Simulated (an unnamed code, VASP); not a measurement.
# Two plane-wave programs on SnO2

```
Sn O
1.0
    -2.00550    2.00550    5.12274
     2.00550   -2.00550    5.12274
     2.00550    2.00550   -5.12274
Sn O
2 4
Direct
  0.75000 0.25000 0.50000
  0.00000 0.00000 0.00000
  0.75309 0.82539 0.92770
  0.95292 0.45292 0.50000
  0.20292 0.20292 0.00000
  0.54708 0.04708 0.50000
```

Alike in both runs: task single point; functional PBEsol; k mesh 10 × 10 × 10; occupations gaussian, width 0.05 eV; no spin polarisation.

```csv
,VASP,unnamed code
version,VASP 6.6.1,unnamed code
potentials or method,"VASP PAW PBE potentials, release 64 (Sn_d, O)","scalar-relativistic, plane waves, PAW"
plane-wave cutoff (eV),520,420
valence electrons in the cell,52,52
```

```csv
,VASP,unnamed code,unnamed code less VASP
gap on the k mesh at the Fermi level (eV),1.44,1.45,+0.008
least direct gap on the mesh (eV),1.75,1.75,+0.009
pressure (GPa),7.4,6.7,-0.64
"traceless stress, the component that is largest in VASP (GPa)",11.13,10.85,-0.281
rms of the force components (eV/Å),2.098,2.085,-0.0135
```

VASP's potentials were made for PBE, not for PBEsol, and the unnamed code warns of the same on its side. Atom by atom the forces differ by 0.020 eV/Å (rms over components). With one functional, cell and mesh, what is left measures potentials, basis and numerics.

Cost of the runs:

|  | VASP | unnamed code |
| --- | --- | --- |
| wall time | not given | 83 s |
| run on | 1 core | 2 threads |
| processor | Intel Xeon Platinum 8559C (Emerald Rapids) | Arm Neoverse N1 |
| launch command | `mpirun -np 1 vasp_std > vasp.out` | `dft run input.yaml --threads 2 --pin off --max-ram 4096MiB --backend cpu --events-out ev --progress --plain --runs-dir out` |

Each run was timed once on a host shared with other jobs, which can slow it. A run may also have computed things that aren't shown. The unnamed code was a development build. These times show the scale of the cost.
